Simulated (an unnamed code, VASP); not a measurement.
**One calculation of GaAs, two programs**

File POSCAR:

```
GaAs
1.0
    0.0209648297      2.8540499245      2.8540499245
    2.8540499245      0.0209648297      2.8540499245
    2.8540499245      2.8540499245      0.0209648297
Ga As
1 1
Direct
    0.0004494528      0.0004494528      0.0004494528
    0.2495505472      0.2495505472      0.2495505472
```

Contents of INCAR.step1:

```
  PREC = Accurate
  ENCUT = 550
  ISMEAR = 0
  SIGMA = 0.01
  LREAL = F
  LASPH = T
  NELM = 120
  NBANDS = 16
  GGA = PE
  ALGO = Normal
  EDIFF = 1E-5
  LWAVE = T
  LCHARG = F
  GGA_COMPAT = F
```

Contents of INCAR.step2:

```
  PREC = Accurate
  ENCUT = 550
  EDIFF = 1E-6
  ISMEAR = 0
  SIGMA = 0.01
  LREAL = F
  LASPH = T
  NELM = 120
  ALGO = Normal
  ISIF = 2
  LWAVE = F
  LCHARG = F
  METAGGA = R2SCAN
  LMIXTAU = T
  NBANDS = 16
  ISTART = 1
  GGA_COMPAT = F
```

The input KPOINTS:

```
regular mesh
0
Gamma
  8 8 8
```

Input for the unnamed code:

```yaml
crystal:
  lattice:
    - [0.0209648297, 2.8540499245, 2.8540499245]
    - [2.8540499245, 0.0209648297, 2.8540499245]
    - [2.8540499245, 2.8540499245, 0.0209648297]
  atoms:
    - { symbol: Ga, position: [0.0004494528, 0.0004494528, 0.0004494528] }
    - { symbol: As, position: [0.2495505472, 0.2495505472, 0.2495505472] }
kpoints:
  mp_grid: { grid: [8, 8, 8] }
  band_path:
    path:
      - [0.0, 0.0, 0.0]
      - [-0.5, -0.5, 0.0]
      - [-0.375, -0.375, 0.25]
      - [-0.375, 0.0, 0.375]
      - [0.0, 0.0, 0.5]
      - [-0.5, -0.25, 0.25]
    npoints: 1
hamiltonian:
  xc: r2scan
scf:
  occupations: { method: fixed }
  n_extra_bands: 4
output:
  forces: true
  stress: true
  eigenvalues: true
```

Change from the starting cell: shear_111 strain +1.1%.

Alike in both runs: task single point; functional r2SCAN; k mesh 8 × 8 × 8; no spin polarisation.

|  | VASP | unnamed code |
| --- | --- | --- |
| version | VASP 6.6.1 | unnamed code |
| potentials or method | VASP PAW PBE potentials, release 64 (Ga_d, As) | plane waves, PAW |
| plane-wave cutoff (eV) | 550 | 500 |
| occupations | gaussian, width 0.01 eV | fixed |
| valence electrons in the cell | 18 | 28 |

The unnamed code gave:

* gap on the k mesh at the Fermi level (eV): 0.84
* pressure (GPa): -0.8
* traceless stress, the component that is largest in VASP (GPa): -0.44

Question: Estimate VASP's values.

Answer: gap on the k mesh at the Fermi level (eV): 0.82; pressure (GPa): -0.7; traceless stress, the component that is largest in VASP (GPa): -0.44.

VASP's potentials were made for PBE, not for r2SCAN. VASP's potentials hold 18 valence electrons a cell and the unnamed code's 28, so a difference there can come from the potentials and not from the codes.
